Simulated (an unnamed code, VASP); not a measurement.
# Au in VASP and in the unnamed code

```
Au
1.0
     2.90000    0.00000    0.00000
    -1.45000    2.51147    0.00000
     0.00000    0.00000    4.88000
Au
2
Direct
  0.29487 0.63851 0.75000
  0.66667 0.33333 0.25000
```

Alike in both runs: task single point; functional PBEsol; k mesh 18 × 18 × 10; occupations gaussian, width 0.15 eV; no spin polarisation.

```csv
,VASP,unnamed code
version,VASP 6.6.1,unnamed code
potentials or method,"VASP PAW PBE potentials, release 64 (Au)","scalar-relativistic, plane waves, PAW"
plane-wave cutoff (eV),500,420
valence electrons in the cell,22,38
```

The unnamed code gave:

| Quantity | Value |
| --- | --- |
| gap on the k mesh at the Fermi level (eV) | none |
| pressure (GPa) | -6.3 |
| traceless stress, the component that is largest in VASP (GPa) | -0.21 |
| rms of the force components (eV/Å) | 0.026 |

Problem. Estimate VASP's values.

Solution. gap on the k mesh at the Fermi level (eV): none; pressure (GPa): -6.5; traceless stress, the component that is largest in VASP (GPa): -0.20; rms of the force components (eV/Å): 0.026.

VASP's potentials were made for PBE, not for PBEsol. Atom by atom the forces differ by 0.000 eV/Å (rms over components). A gap of «none» marks a metal or a gap that the smearing closes. With one functional, cell and mesh, what is left measures potentials, basis and numerics. VASP's potentials hold 22 valence electrons a cell and the unnamed code's 38, so a difference there can come from the potentials and not from the codes.

Neither program's run includes spin-orbit coupling.

How long it took:

- unnamed code: 57 s of wall time on 1 thread of an Intel Xeon at 2.5 GHz (Skylake/Cascade Lake), started by `dft run input.yaml --threads 1 --pin off --max-ram 2560MiB --backend cpu --events-out ev --progress --plain --runs-dir out`.

Each time is that of a single run on a shared host, so it is rough. A time includes anything else that the run computed. The unnamed code was a development build.
